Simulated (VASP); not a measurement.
Runs of VASP 6.6.1 on Cs. The structure is that of space group Im-3m (No. 229), or close to it. The cells are those of the table. 

```csv
cell,k mesh,gap on the mesh (eV),pressure (GPa)
"a = 4.443 Å, angles 109.5°, 1 atom",12 × 12 × 12,none,2.0
"a = 4.030 Å, angles 109.5°, 1 atom",12 × 12 × 12,none,4.0
"a = 5.254 Å, angles 109.5°, 1 atom",4 × 4 × 4,none,0.0
"a = 5.198 Å, angles 109.5°, 1 atom",12 × 12 × 12,none,0.0
"a = 4.900 Å, angles 109.5°, 1 atom",12 × 12 × 12,none,(a)
"a = 4.443 Å, angles 109.5°, 1 atom",10 × 10 × 10,none,2.0
```

Alike in all rows: task single point; level PBEsol; potentials or basis VASP PAW PBE potentials, release 64 (Cs_sv); no spin polarisation; cutoff (eV) 500; smearing gaussian 0.1 eV.

**Question.** Estimate the missing entries.

**Answer.** (a) 0.5.

Caveats: some runs use coarse meshes; the PAW data sets were made with another functional, which shifts forces and pressure a little; spin-orbit coupling is left out, which moves the levels of the heavy elements; the cell stands under pressure (at least some runs).

A k mesh can miss the band edges, and the runs leave out spin-orbit coupling on Cs.

A gap of «none» marks levels without a gap at the run's occupations.

Run times: 6 timed runs behind this (PBEsol single point) took 10 s to 1.7 min of wall time each (median 27 s), on one MPI rank of Intel Xeon 8481C. Launch command: `mpirun -np 1 vasp_std > vasp.out`. The hosts were shared with other jobs.
